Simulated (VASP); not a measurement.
# CdSe (F-43m) in VASP: further runs

Runs on CdSe. Level: PBE. Tasks: single point.

Program: VASP 6.6.1. These are calculated values, not measurements. Logs are shortened: lines on timing, memory, paths and dates and some standing lists are left out, and cuts for length are marked.

### Step 1. The cell of the first run

It takes space group F-43m (No. 216, cubic). The conventional cell has a = 6.196 Å, b = 6.196 Å, c = 6.196 Å, α = 90.00°, β = 90.00°, γ = 90.00°. Cd (site symmetry -43m) has 4 Se at 2.68 Å within 3.5 Å. Se (site symmetry -43m) has 4 Cd at 2.68 Å within 3.5 Å.

### Step 2. Single point, PBE

Contents of INCAR:

```
SYSTEM = CdSe
  PREC = Accurate
  ENCUT = 500
  EDIFF = 1E-6
  ISMEAR = 0
  SIGMA = 0.1
  LREAL = .FALSE.
  LASPH = .TRUE.
  NELM = 120
  ALGO = Normal
  ISIF = 2
  LWAVE = .FALSE.
  LCHARG = .FALSE.
  GGA = PE
  NBANDS = 26
  GGA_COMPAT = .FALSE.
```

Contents of KPOINTS:

```
regular mesh
0
G
  4 4 4
  0 0 0
```

Contents of POSCAR:

```
CdSe
1.0
    4.3815180488      0.0000000000      0.0000000000
    0.0000000000      4.3815180488      0.0000000000
    0.0000000000      0.0000000000      6.1964022516
Cd Se
2 2
Direct
    0.0000000000      0.0000000000      0.0000000000
    0.5000000000      0.5000000000      0.5000000000
    0.0000000000      0.5000000000      0.2500000000
    0.5000000000      1.0000000000      0.7500000000
```

Potentials or basis: VASP PAW PBE potentials, release 64 (Cd, Se).

Launch:

```bash
$ cat potpaw_PBE.64/Cd/POTCAR potpaw_PBE.64/Se/POTCAR > POTCAR
$ mpirun -np 1 vasp_std > vasp.out
```

OUTCAR:

```text
SYSTEM = CdSe
   PREC = Accurate
   ENCUT = 500
   EDIFF = 1E-6
   ISMEAR = 0
   LREAL = .FALSE.
   LASPH = .TRUE.
   NELM = 120
   ISIF = 2
   GGA = PE

 ion  position               nearest neighbor table
   1  0.000  0.000  0.000-   3 2.68   4 2.68   3 2.68   4 2.68
   2  0.500  0.500  0.500-   3 2.68   4 2.68   4 2.68   3 2.68
   3  0.000  0.500  0.250-   1 2.68   2 2.68   1 2.68   2 2.68
   4  0.500  0.000  0.750-   1 2.68   2 2.68   2 2.68   1 2.68

  LATTYP: Found a simple tetragonal cell.
 ALAT       =     4.3815180488
 C/A-ratio  =     1.4142135631

  Lattice vectors:

 A1 = (   4.3815180488,   0.0000000000,   0.0000000000)
 A2 = (   0.0000000000,   4.3815180488,   0.0000000000)
 A3 = (   0.0000000000,   0.0000000000,   6.1964022516)

Analysis of symmetry for initial positions (statically):
=====================================================================
 Subroutine PRICEL returns following result:

  LATTYP: Found a face centered cubic cell.
 ALAT       =     6.1964022500

  Lattice vectors:

 A1 = (  -2.1907590244,  -2.1907590244,  -3.0982011258)
 A2 = (   2.1907590244,  -2.1907590244,  -3.0982011258)
 A3 = (   0.0000000000,  -4.3815180488,   0.0000000000)

   2 primitive cells build up your supercell.

 Routine SETGRP: Setting up the symmetry group for a
 simple tetragonal supercell.

 Subroutine GETGRP returns: Found  8 space group operations
 (whereof  8 operations were pure point group operations)
 out of a pool of 16 trial point group operations.

The static configuration has the point symmetry D_2d.

Analysis of symmetry for dynamics (positions and initial velocities):
=====================================================================
 Subroutine PRICEL returns following result:

  LATTYP: Found a face centered cubic cell.
 ALAT       =     6.1964022500

  Lattice vectors:

 A1 = (  -2.1907590244,  -2.1907590244,  -3.0982011258)
 A2 = (   2.1907590244,  -2.1907590244,  -3.0982011258)
 A3 = (   0.0000000000,  -4.3815180488,   0.0000000000)

   2 primitive cells build up your supercell.

 Routine SETGRP: Setting up the symmetry group for a
 simple tetragonal supercell.

 Subroutine GETGRP returns: Found  8 space group operations
 (whereof  8 operations were pure point group operations)
 out of a pool of 16 trial point group operations.

[... 89 lines left out ...]
   LSORBIT =      F    spin-orbit coupling
   LASPH  =      T    aspherical Exc in radial PAW
   ENCUT  =  500.0 eV  36.75 Ry    6.06 a.u.   7.99  7.99 11.30*2*pi/ulx,y,z
   NELM   =    120;   NELMIN=  2; NELMDL= -5     # of ELM steps
   EDIFF  = 0.1E-05   stopping-criterion for ELM
   LREAL  =      F    real-space projection
   EDIFFG = 0.1E-04   stopping-criterion for IOM
   NSW    =      0    number of steps for IOM
   IBRION =     -1    ionic relax: 0-MD 1-quasi-New 2-CG
   NFREE  =      0    steps in history (QN), initial steepest desc. (CG)
   ISIF   =      2    stress and relaxation
   ISYM   =      2    0-nonsym 1-usesym 2-fastsym
   POTIM  = 0.5000    time-step for ionic-motion
   TEBEG  =    0.0;   TEEND  =   0.0 temperature during run
   PSTRESS=    0.0 pullay stress
   NELECT =      36.0000    total number of electrons
   NUPDOWN=      -1.0000    fix difference up-down
   EMIN   =  10.00;   EMAX   =-10.00  energy-range for DOS
   EFERMI =   0.00;   METHOD = LEGACY
   ISMEAR =     0;   SIGMA  =   0.10  broadening in eV -4-tet -1-fermi 0-gaus
   EFERMI_NEDOS =   21; number of points for ismear=-14 and -15
   IALGO  =     38    algorithm
   IMIX   =      4    mixing-type and parameters
     AMIX     =   0.40;   BMIX     =  1.00
     AMIX_MAG =   1.60;   BMIX_MAG =  1.00
  volume/ion in A,a.u.               =      29.74       200.69
  Fermi-wavevector in a.u.,A,eV,Ry     =   1.099122  2.077040 16.436791  1.208070
  Thomas-Fermi vector in A             =   2.235512
   LORBIT       =      0    0 simple, 1 ext, 2 COOP (PROOUT), +10 PAW based schemes
   GGA     = PE    functional components
   LHFCALC =     F    Hartree Fock is set to
   AEXX    =    0.0000 exact exchange contribution
   IVDW    =     0    specifies the selected vdW correction
   LEPSILON=     F    determine dielectric tensor
   LRPA    =     F    only Hartree local field effects (RPA)
 non-spin polarized calculation
 Gauss-broadening in eV      SIGMA  =   0.10
  energy-cutoff  :      500.00
  volume of cell :      118.96
 maximum number of plane-waves:      3080
 NGX is ok and might be reduce to    32

 number of electron      35.9999982 magnetization

 Free energy of the ion-electron system (eV)
  ---------------------------------------------------
  ext. energy  EPLUGINS =         0.00000000
  ---------------------------------------------------
  free energy    TOTEN  =       -10.96755098 eV

  energy without entropy =      -10.96754303  energy(sigma->0) =      -10.96754700

 E-fermi :   0.7790     XC(G=0):  -8.6300

 val. band max:        0.5257943151   @ k =   0.0000   0.0000   0.0000
 cond. band min:       1.0121922006   @ k =   0.0000   0.0000   0.0000
 fundamental gap:      0.4863978855
 Fermi energy:         0.7789689569

 k-point     1 :       0.0000    0.0000    0.0000
  band No.  band energies     occupation
      1     -11.7695      2.00000
      2     -11.3411      2.00000
      3      -7.2488      2.00000
      4      -7.2488      2.00000
      5      -7.2485      2.00000
      6      -7.0777      2.00000
[... 511 lines left out ...]
     25       8.1194      0.00000
     26       8.1194      0.00000

------------------------ aborting loop because EDIFF is reached ----------------------------------------

  FORCE on cell =-STRESS in cart. coord.  units (eV):
  Direction    XX          YY          ZZ          XY          YZ          ZX
  --------------------------------------------------------------------------------------
  -------------------------------------------------------------------------------------
  Total        0.2549059      0.2549059      0.1220709      0.0000000      0.0000000      0.0000000
  in kB        3.4332207      3.4332207      1.6441210      0.0000000      0.0000000      0.0000000
  external PRESSURE =       2.8368541 kB  Pullay stress =       0.0000000 kB

 VOLUME and BASIS-vectors are now :
 -----------------------------------------------------------------------------
  energy-cutoff  :      500.00
  volume of cell :      118.96
      direct lattice vectors                 reciprocal lattice vectors
     4.381518049  0.000000000  0.000000000     0.228231400  0.000000000  0.000000000
     0.000000000  4.381518049  0.000000000     0.000000000  0.228231400  0.000000000
     0.000000000  0.000000000  6.196402252     0.000000000  0.000000000  0.161383971

 POSITION                                       TOTAL-FORCE (eV/Angst)
 -----------------------------------------------------------------------------------
      0.00000      0.00000      0.00000        -0.000000      0.000000     -0.000000
      2.19076      2.19076      3.09820        -0.000000      0.000000      0.000000
      0.00000      2.19076      1.54910         0.000000     -0.000000     -0.000000
      2.19076      0.00000      4.64730         0.000000     -0.000000     -0.000000
 -----------------------------------------------------------------------------------
    total drift:                                0.000000      0.000000     -0.000000

  FREE ENERGIE OF THE ION-ELECTRON SYSTEM (eV)
  ---------------------------------------------------
  free  energy   TOTEN  =       -10.9675509814 eV

  energy  without entropy=      -10.9675430256  energy(sigma->0) =      -10.96754700
```

OSZICAR:

```text
N       E                     dE             d eps       ncg     rms          rms(c)
DAV:   1     0.236135855035E+03    0.23614E+03   -0.16903E+04   944   0.121E+03
DAV:   2     0.985700626840E+00   -0.23515E+03   -0.22631E+03  1036   0.303E+02
DAV:   3    -0.116437377591E+02   -0.12629E+02   -0.12569E+02  1096   0.704E+01
DAV:   4    -0.117479339060E+02   -0.10420E+00   -0.10413E+00  1026   0.603E+00
DAV:   5    -0.117485824807E+02   -0.64857E-03   -0.64853E-03  1052   0.458E-01    0.784E+00
DAV:   6    -0.110004966880E+02    0.74809E+00   -0.12411E+00  1046   0.105E+01    0.630E+00
DAV:   7    -0.109667976110E+02    0.33699E-01   -0.45932E-01   976   0.342E+00    0.266E+00
DAV:   8    -0.109672710197E+02   -0.47341E-03   -0.41763E-02   964   0.201E+00    0.360E-01
DAV:   9    -0.109672687868E+02    0.22329E-05   -0.65823E-03  1016   0.898E-01    0.912E-02
DAV:  10    -0.109674588532E+02   -0.19007E-03   -0.77398E-04   964   0.294E-01    0.745E-02
DAV:  11    -0.109675661862E+02   -0.10733E-03   -0.26488E-04   956   0.906E-02    0.260E-02
DAV:  12    -0.109675489393E+02    0.17247E-04   -0.46326E-05  1032   0.667E-02    0.839E-03
DAV:  13    -0.109675511385E+02   -0.21991E-05   -0.15462E-05   972   0.166E-02    0.974E-03
DAV:  14    -0.109675509814E+02    0.15708E-06   -0.71466E-07   668   0.391E-03
   1 F= -.10967551E+02 E0= -.10967547E+02  d E =-.795573E-05
```

stdout:

```text
POSCAR found type information on POSCAR CdSe
 POSCAR found :  2 types and       4 ions
 scaLAPACK will be used
 LDA part: xc-table for (Slater+PW92), standard interpolation
 POSCAR, INCAR and KPOINTS ok, starting setup
 FFT: planning ... GRIDC
 FFT: planning ... GRID_SOFT
 FFT: planning ... GRID
 WAVECAR not read
 entering main loop
```

Wall time 40 s (1 thread of Intel Xeon (Emerald Rapids), shared host); peak memory 0.23 GiB.

Results:

```yaml
Free_energy: -10.9676 eV
Pressure: 0.3 GPa
Band_gap_on_the_k_mesh: 0.49 eV
```

Caveat: semilocal functionals underestimate gaps, and a narrow one can read as zero.

### Step 3. Single point, PBE

Contents of INCAR:

```
SYSTEM = CdSe
PREC     = Accurate       ! precision mode
ENCUT    = 500            ! plane-wave cutoff, eV
EDIFF    = 1E-6           ! SCF threshold, eV
ISMEAR   = 0              ! smearing method
SIGMA    = 0.02           ! smearing width, eV
LREAL    = .False.        ! projectors in reciprocal space
LASPH    = .True.         ! aspherical terms in the spheres
NELM     = 120            ! most SCF steps
ALGO     = Normal         ! electronic algorithm
ISIF     = 2              ! what is computed and relaxed
LWAVE    = .False.        ! write WAVECAR
LCHARG   = .False.        ! write CHGCAR
GGA      = PE             ! functional
NBANDS   = 26             ! bands
GGA_COMPAT= .False.
```

Contents of KPOINTS:

```
Automatic mesh
0
Gamma
  8 8 6
  0 0 0
```

POSCAR is that of step 2.

Potentials or basis: VASP PAW PBE potentials, release 64 (Cd, Se).

Launch:

```bash
$ cat potpaw_PBE.64/Cd/POTCAR potpaw_PBE.64/Se/POTCAR > POTCAR
$ mpirun -np 1 vasp_std > vasp.out
```

Run time: 1.7 min. Hardware: 1 thread of Intel Xeon (Emerald Rapids), shared host; peak memory 0.31 GiB.

Results (log left out):

* Free energy: -10.9995 eV
* Pressure: 0.2 GPa
* Band gap on the k mesh: 0.49 eV

Levels at points of the mesh, in eV from the valence-band top:
```tsv
k point	band 14	band 15	band 16	band 17	band 18	band 19	band 20	band 21	band 22	band 23
(0.00, 0.00, 0.00)	-1.67	-1.67	0.00	0.00	0.00	0.49	3.24	3.69	5.93	5.93
(0.50, 0.00, 0.00)	-3.40	-1.87	-1.87	-0.70	-0.70	3.60	3.60	5.87	5.87	6.23
(0.50, 0.50, 0.00)	-3.83	-1.67	-1.67	-1.67	-1.67	3.24	3.24	3.69	3.69	8.86
(0.00, 0.00, 0.50)	-2.46	-0.93	-0.93	-0.93	-0.93	3.16	3.16	4.25	4.25	7.52
(0.50, 0.00, 0.50)	-4.07	-0.67	-0.67	-0.67	-0.67	2.32	2.32	6.43	6.43	6.43
(0.50, 0.50, 0.50)	-3.73	-2.04	-2.04	-1.98	-1.98	4.80	4.80	5.22	5.22	6.37
```

Caveat: semilocal functionals underestimate gaps, and a narrow one can read as zero.

(Continued in part 2 of 2.)
